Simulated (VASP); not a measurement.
The system is Li2ClF.

```
F Li Cl
1.0
     3.34315    0.00000    0.00000
     0.00000    3.34315    0.00000
     0.00000    0.00000    4.52536
F Li Cl
1 2 1
Cartesian
  0.0000 0.0000 0.0000
  0.0000 0.0000 2.2627
  1.6716 1.6716 0.0000
  1.6716 1.6716 2.2627
```

This cell differs from its parent crystal: uniaxial z strain -1.7%.

Base run:

* Program: VASP 6.6.1
* Functional: r2SCAN
* Potentials or basis: VASP PAW PBE potentials, release 64 (F, Li_sv, Cl)
* Cutoff: 520 eV
* k mesh: 8 × 8 × 6
* Occupations: gaussian, width 0.01 eV
* Spin: no spin polarisation

Its results: band gap on the k mesh 7.33 eV.

Question: The run is repeated on the same cell with these changes: functional from r2SCAN to PBE; occupations from gaussian, width 0.01 eV to fermi-dirac, width 0.02 eV. What comes out?

Answer: Band gap on the k mesh 6.63 eV.

A k mesh can miss the band edges.

Wall-clock times with 4 atoms in the input: PBE single point, 36 s; r2SCAN single point, 2.7 min. They ran on one MPI rank of Intel Xeon 8481C. Launch command: `mpirun -np 1 vasp_std > vasp.out`. Each time covers all that its run computed. The hosts were shared, so the times are rough.
